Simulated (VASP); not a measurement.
# Al12Cl in VASP: relaxation of the atoms with PBE

Aim: the relaxation of the atoms of Al12Cl with PBE.

Everything below comes from runs of VASP 6.6.1. Logs are shortened: lines on timing, memory, paths and dates and some standing lists are left out, and cuts for length are marked.

### Step 1. The cell of the first run

The cell holds a slab with vacuum, 13 atoms: a = 5.714 Å, b = 5.714 Å, c = 20.102 Å, α = 90.00°, β = 90.00°, γ = 120.00°.

### Step 2. Relaxation of the atoms, PBE

INCAR reads:

```
SYSTEM = Al12Cl
PREC     = Accurate       ! precision mode
ENCUT    = 520            ! plane-wave cutoff, eV
EDIFF    = 1E-7           ! SCF threshold, eV
ISMEAR   = 0              ! smearing method
SIGMA    = 0.1            ! smearing width, eV
LREAL    = .False.        ! projectors in reciprocal space
LASPH    = .True.         ! aspherical terms in the spheres
NELM     = 100            ! most SCF steps
ALGO     = Fast           ! electronic algorithm
ISIF     = 2              ! what is computed and relaxed
LWAVE    = .False.        ! write WAVECAR
LCHARG   = .False.        ! write CHGCAR
LDIPOL   = .True.       
IDIPOL   = 3            
DIPOL    = 0.5 0.5 0.329
GGA      = PE             ! functional
IBRION   = 2              ! ionic algorithm
NSW      = 36             ! ionic steps
EDIFFG   = -0.025         ! ionic threshold
KPAR     = 4
```

KPOINTS reads:

```
Automatic mesh
0
Gamma
  6 6 1
  0 0 0
```

POSCAR reads:

```
Al12Cl
1.0
    5.7143028096      0.0000000000      0.0000000000
   -2.8571514048      4.9487313980      0.0000000000
    0.0000000000      0.0000000000     20.1016424764
Al Cl
12 1
Selective dynamics
Direct
    0.3333333333      0.1666666667      0.1989887147  F F F
    0.3333333333      0.6666666667      0.1989887147  F F F
    0.8333333333      0.1666666667      0.1989887147  F F F
    0.8333333333      0.6666666667      0.1989887147  F F F
    0.1666666667      0.3333333333      0.3134533099  F F F
    0.1666666667      0.8333333333      0.3134533099  F F F
    0.6666666667      0.3333333333      0.3134533099  F F F
    0.6666666667      0.8333333333      0.3134533099  F F F
    0.0000000000      0.0000000000      0.4279074452  F F F
    0.0000000000      0.5000000000      0.4279074452  F F F
    0.5000000000      0.0000000000      0.4279074452  F F F
    0.5000000000      0.5000000000      0.4279074452  F F F
    0.0000000000      0.2500000000      0.5195832450  F F T
```

Potentials or basis: VASP PAW PBE potentials, release 64 (Al, Cl).

Command:

```console
> cat potpaw_PBE.64/Al/POTCAR potpaw_PBE.64/Cl/POTCAR > POTCAR
> mpirun -np 4 vasp_std > vasp.out
```

OUTCAR:

```text
SYSTEM = Al12Cl
   PREC = Accurate
   ENCUT = 520
   EDIFF = 1E-7
   ISMEAR = 0
   LREAL = .False.
   LASPH = .True.
   NELM = 100
   ISIF = 2
   GGA = PE
   IBRION = 2
   NSW = 36
   EDIFFG = -0.025

 ion  position               nearest neighbor table
   1  0.333  0.167  0.199-   5 2.83   6 2.83   7 2.83   4 2.86   2 2.86   2 2.86   4 2.86   3 2.86
                             3 2.86
   2  0.333  0.667  0.199-   6 2.83   5 2.83   8 2.83   3 2.86   1 2.86   1 2.86   3 2.86   4 2.86
                             4 2.86
   3  0.833  0.167  0.199-   7 2.83   8 2.83   5 2.83   4 2.86   2 2.86   4 2.86   2 2.86   1 2.86
                             1 2.86
   4  0.833  0.667  0.199-   8 2.83   7 2.83   6 2.83   3 2.86   1 2.86   3 2.86   1 2.86   2 2.86
                             2 2.86
   5  0.167  0.333  0.313-   9 2.83  12 2.83  10 2.83   1 2.83   2 2.83   3 2.83   8 2.86   6 2.86
                             6 2.86   8 2.86   7 2.86   7 2.86
   6  0.167  0.833  0.313-  10 2.83  11 2.83   9 2.83   2 2.83   1 2.83   4 2.83   7 2.86   5 2.86
                             5 2.86   7 2.86   8 2.86   8 2.86
   7  0.667  0.333  0.313-  11 2.83  10 2.83  12 2.83   3 2.83   4 2.83   1 2.83   8 2.86   6 2.86
                             8 2.86   6 2.86   5 2.86   5 2.86
   8  0.667  0.833  0.313-  12 2.83   9 2.83  11 2.83   4 2.83   3 2.83   2 2.83   7 2.86   5 2.86
                             7 2.86   5 2.86   6 2.86   6 2.86
   9  0.000  0.000  0.428-  13 2.33   5 2.83   8 2.83   6 2.83  12 2.86  10 2.86  10 2.86  12 2.86
                            11 2.86  11 2.86
  10  0.000  0.500  0.428-  13 2.33   6 2.83   7 2.83   5 2.83  11 2.86   9 2.86   9 2.86  11 2.86
                            12 2.86  12 2.86
  11  0.500  0.000  0.428-   7 2.83   6 2.83   8 2.83  10 2.86  12 2.86  12 2.86  10 2.86   9 2.86
                             9 2.86
  12  0.500  0.500  0.428-   8 2.83   5 2.83   7 2.83   9 2.86  11 2.86  11 2.86   9 2.86  10 2.86
                            10 2.86
  13  0.000  0.250  0.520-   9 2.33  10 2.33

  LATTYP: Found a hexagonal cell.
 ALAT       =     5.7143028096
 C/A-ratio  =     3.5177769093

  Lattice vectors:

 A1 = (   5.7143028096,   0.0000000000,   0.0000000000)
 A2 = (  -2.8571514048,   4.9487313980,   0.0000000000)
 A3 = (   0.0000000000,   0.0000000000,  20.1016424764)

Analysis of symmetry for initial positions (statically):
=====================================================================
 Subroutine PRICEL returns:
 Original cell was already a primitive cell.

 Routine SETGRP: Setting up the symmetry group for a
 hexagonal supercell.

 Subroutine GETGRP returns: Found  2 space group operations
 (whereof  1 operations were pure point group operations)
 out of a pool of 24 trial point group operations.

The static configuration has the point symmetry C_1 .
 The point group associated with its full space group is C_1h.

Analysis of symmetry for dynamics (positions and initial velocities):
=====================================================================
 Subroutine PRICEL returns:
 Original cell was already a primitive cell.

 Routine SETGRP: Setting up the symmetry group for a
 hexagonal supercell.

 Subroutine GETGRP returns: Found  2 space group operations
 (whereof  1 operations were pure point group operations)
 out of a pool of 24 trial point group operations.

The dynamic configuration has the point symmetry C_1 .
 The point group associated with its full space group is C_1h.

Analysis of constrained symmetry for selective dynamics:
=====================================================================
 Subroutine PRICEL returns:
 Original cell was already a primitive cell.

 Routine SETGRP: Setting up the symmetry group for a
 hexagonal supercell.

 Subroutine GETGRP returns: Found  2 space group operations
 (whereof  1 operations were pure point group operations)
 out of a pool of 24 trial point group operations.

The constrained configuration has the point symmetry C_1 .
 The point group associated with its full space group is C_1h.

 Subroutine INISYM returns: Found  2 space group operations
 (whereof  1 operations are pure point group operations),
 and found     1 'primitive' translations

[... 78 lines left out ...]
  0.500000  0.000000  0.000000      1.000000
  0.000000  0.500000  0.000000      2.000000
  0.166667  0.166667  0.000000      4.000000
 -0.166667  0.333333  0.000000      2.000000
  0.333333  0.166667  0.000000      4.000000
 -0.166667  0.500000  0.000000      4.000000
  0.500000  0.333333  0.000000      4.000000
  0.333333  0.333333  0.000000      2.000000
   k-points           NKPTS =     13   k-points in BZ     NKDIM =     13   number of bands    NBANDS=     28
   number of dos      NEDOS =    301   number of ions     NIONS =     13
   total plane-waves  NPLWV = 264600
   dimension x,y,z NGX =    42 NGY =   42 NGZ =  150
   dimension x,y,z NGXF=    84 NGYF=   84 NGZF=  300
   ions per type =              12   1
   NGX,Y,Z   is equivalent  to a cutoff of  12.22, 12.22, 12.41 a.u.
   NGXF,Y,Z  is equivalent  to a cutoff of  24.44, 24.44, 24.81 a.u.
 SYSTEM =  Al12Cl
   PREC   = accura    normal or accurate (medium, high low for compatibility)
   ISTART =      0    job   : 0-new  1-cont  2-samecut
   ICHARG =      2    charge: 1-file 2-atom 10-const
   ISPIN  =      1    spin polarized calculation?
   LNONCOLLINEAR =      F non collinear calculations
   LSORBIT =      F    spin-orbit coupling
   LASPH  =      T    aspherical Exc in radial PAW
   ENCUT  =  520.0 eV  38.22 Ry    6.18 a.u.  10.62 10.62 37.38*2*pi/ulx,y,z
   NELM   =    100;   NELMIN=  2; NELMDL= -5     # of ELM steps
   EDIFF  = 0.1E-06   stopping-criterion for ELM
   LREAL  =      F    real-space projection
   EDIFFG = -.3E-01   stopping-criterion for IOM
   NSW    =     36    number of steps for IOM
   IBRION =      2    ionic relax: 0-MD 1-quasi-New 2-CG
   NFREE  =      1    steps in history (QN), initial steepest desc. (CG)
   ISIF   =      2    stress and relaxation
   ISYM   =      2    0-nonsym 1-usesym 2-fastsym
   POTIM  = 0.5000    time-step for ionic-motion
   TEBEG  =    0.0;   TEEND  =   0.0 temperature during run
   PSTRESS=    0.0 pullay stress
   NELECT =      43.0000    total number of electrons
   NUPDOWN=      -1.0000    fix difference up-down
   EMIN   =  10.00;   EMAX   =-10.00  energy-range for DOS
   EFERMI =   0.00;   METHOD = LEGACY
   ISMEAR =     0;   SIGMA  =   0.10  broadening in eV -4-tet -1-fermi 0-gaus
   EFERMI_NEDOS =   21; number of points for ismear=-14 and -15
   IALGO  =     68    algorithm
   IMIX   =      4    mixing-type and parameters
     AMIX     =   0.40;   BMIX     =  1.00
     AMIX_MAG =   1.60;   BMIX_MAG =  1.00
  volume/ion in A,a.u.               =      43.73       295.08
  Fermi-wavevector in a.u.,A,eV,Ry     =   0.692364  1.308379  6.522205  0.479369
  Thomas-Fermi vector in A             =   1.774276
   LORBIT       =      0    0 simple, 1 ext, 2 COOP (PROOUT), +10 PAW based schemes
   GGA     = PE    functional components
   LHFCALC =     F    Hartree Fock is set to
   AEXX    =    0.0000 exact exchange contribution
   IVDW    =     0    specifies the selected vdW correction
   LEPSILON=     F    determine dielectric tensor
   LRPA    =     F    only Hartree local field effects (RPA)
 conjugate gradient relaxation of ions
 non-spin polarized calculation
 RMM-DIIS sequential band-by-band and
 Gauss-broadening in eV      SIGMA  =   0.10
  energy-cutoff  :      520.00
  volume of cell :      568.45
 maximum number of plane-waves:     15351
   NGX = 21   NGY = 21   NGZ = 75

--------------------------------------- Ionic step        1  -------------------------------------------

 number of electron      43.0000000 magnetization

 Free energy of the ion-electron system (eV)
  ---------------------------------------------------
  ext. energy  EPLUGINS =         0.00000000
  ---------------------------------------------------
  free energy    TOTEN  =       -45.43935998 eV

  energy without entropy =      -45.40158107  energy(sigma->0) =      -45.42047052

------------------------ aborting loop because EDIFF is reached ----------------------------------------

  FORCE on cell =-STRESS in cart. coord.  units (eV):
  Direction    XX          YY          ZZ          XY          YZ          ZX
  --------------------------------------------------------------------------------------
  -------------------------------------------------------------------------------------
  Total       -1.1676192     -1.6291765      3.1098130      0.3997203     -0.2393321     -0.4145353
  in kB       -3.2909641     -4.5918748      8.7650859      1.1266217     -0.6745634     -1.1683781
  external PRESSURE =       0.2940824 kB  Pullay stress =       0.0000000 kB
[... 28 lines left out ...]
  FREE ENERGIE OF THE ION-ELECTRON SYSTEM (eV)
  ---------------------------------------------------
  free  energy   TOTEN  =       -45.4393599825 eV

  energy  without entropy=      -45.4015810669  energy(sigma->0) =      -45.42047052

 dipolmoment           0.000000      0.000000     -0.002033 electrons x Angstroem

--------------------------------------- Ionic step        2  -------------------------------------------

 number of electron      43.0000000 magnetization

------------------------ aborting loop because EDIFF is reached ----------------------------------------
[... 89 lines left out ...]
--------------------------------------- Ionic step        4  -------------------------------------------

 number of electron      43.0000002 magnetization

 dipolmoment           0.000000      0.000000      0.126557 electrons x Angstroem

 Free energy of the ion-electron system (eV)
  ---------------------------------------------------
  ext. energy  EPLUGINS =         0.00000000
  ---------------------------------------------------
  free energy    TOTEN  =       -45.62273961 eV

  energy without entropy =      -45.58722844  energy(sigma->0) =      -45.60498402

 E-fermi :   0.3603     XC(G=0):  -4.7610

 val. band max:        0.3432260102   @ k =   0.5000   0.3333   0.0000
 cond. band min:       0.3637163185   @ k =   0.3333   0.1667   0.0000
 fundamental gap:      0.0204903083
 Fermi energy:         0.3603172769

 k-point     1 :       0.0000    0.0000    0.0000
  band No.  band energies     occupation
      1     -15.5757      2.00000
      2     -10.2757      2.00000
      3      -8.5862      2.00000
      4      -6.0667      2.00000
      5      -4.7690      2.00000
      6      -4.7087      2.00000
[... 392 lines left out ...]
     27       2.7032      0.00000
     28       2.9660      0.00000

------------------------ aborting loop because EDIFF is reached ----------------------------------------

 vacuum level on the upper side and lower side of the slab       (xc-potential included)         0.302        -0.486

  FORCE on cell =-STRESS in cart. coord.  units (eV):
  Direction    XX          YY          ZZ          XY          YZ          ZX
  --------------------------------------------------------------------------------------
  -------------------------------------------------------------------------------------
  Total       -2.4922209     -3.2099399      0.6297506      0.6215629     -0.1271611     -0.2202494
  in kB       -7.0243871     -9.0472961      1.7749678      1.7518905     -0.3584067     -0.6207786
  external PRESSURE =      -4.7655718 kB  Pullay stress =       0.0000000 kB
[... 28 lines left out ...]
  FREE ENERGIE OF THE ION-ELECTRON SYSTEM (eV)
  ---------------------------------------------------
  free  energy   TOTEN  =       -45.6227396105 eV

  energy  without entropy=      -45.5872284352  energy(sigma->0) =      -45.60498402

 reached required accuracy - stopping structural energy minimisation

 vacuum level on the upper side and lower side of the slab         5.041         4.229
```

It took 12 min on 4 MPI ranks of Oxide Virtual Turin-like, shared host; peak memory 0.71 GiB.

What came out:

- Free energy: -45.6227 eV
- Energy gained by relaxing: 14.1 meV/atom
- Ionic steps: 4
- Band gap on the k mesh: zero (an odd number of electrons rules out a gap without spin polarisation)

The path:
```tsv
step	energy change (eV)	largest force on free atoms (eV/Å)	pressure (GPa)
1	0.0000	1.6137	0.03
2	-0.1017	1.0158	-0.15
3	-0.1830	0.0660	-0.49
4	-0.1834	0.0101	-0.48
```

Final structure:
```
Al Cl
1.0
     5.71430    0.00000    0.00000
    -2.85715    4.94873    0.00000
     0.00000    0.00000   20.10164
Al Cl
12 1
Direct
  0.33333 0.16667 0.19899
  0.33333 0.66667 0.19899
  0.83333 0.16667 0.19899
  0.83333 0.66667 0.19899
  0.16667 0.33333 0.31345
  0.16667 0.83333 0.31345
  0.66667 0.33333 0.31345
  0.66667 0.83333 0.31345
  0.00000 0.00000 0.42791
  0.00000 0.50000 0.42791
  0.50000 0.00000 0.42791
  0.50000 0.50000 0.42791
  0.00000 0.25000 0.53204
```

Levels at points of the mesh, in eV from the Fermi level:
```
           k point  band 18  band 19  band 20  band 21  band 22  band 23  band 24  band 25  band 26  band 27
(0.00, 0.00, 0.00)    -2.71    -2.62    -2.13    -0.46    -0.33    -0.26    -0.11     0.06     0.14     0.99
(0.50, 0.00, 0.00)    -0.82    -0.56    -0.44    -0.25    -0.23     0.87     0.88     1.34     1.44     1.55
(0.00, 0.50, 0.00)    -0.88    -0.56    -0.53    -0.29    -0.12     0.85     0.96     1.41     1.47     1.54
```

The gap in the log of VASP goes by the Fermi energy; the results here count the filled bands.